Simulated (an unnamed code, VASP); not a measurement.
**Sr: VASP beside the unnamed code**

```
Sr
1.0
     0.00000    2.79896    3.28574
     2.79896    0.00000    3.28574
     2.79896    2.79896    0.00000
Sr
1
Cartesian
  0.0000 0.0000 0.0000
```

Change from the starting cell: strain -0.080 along x and y, +0.080 along z, atoms carried along.

Alike in both runs: task single point; functional PBE; k mesh 14 × 14 × 14; occupations gaussian, width 0.15 eV; no spin polarisation.

|  | VASP | unnamed code |
| --- | --- | --- |
| version | VASP 6.6.1 | unnamed code |
| potentials or method | VASP PAW PBE potentials, release 64 (Sr_sv) | scalar-relativistic, plane waves, PAW |
| plane-wave cutoff (eV) | 520 | 420 |
| valence electrons in the cell | 10 | 10 |

```tsv
	VASP	unnamed code	unnamed code less VASP
gap on the k mesh at the Fermi level (eV)	none	none	-
pressure (GPa)	0.8	0.8	-0.01
traceless stress, the component that is largest in VASP (GPa)	-1.09	-1.09	-0.002
```

A gap of «none» marks a metal or a gap that the smearing closes. The functional is the same, so the differences come from potentials, cutoffs and numerics.
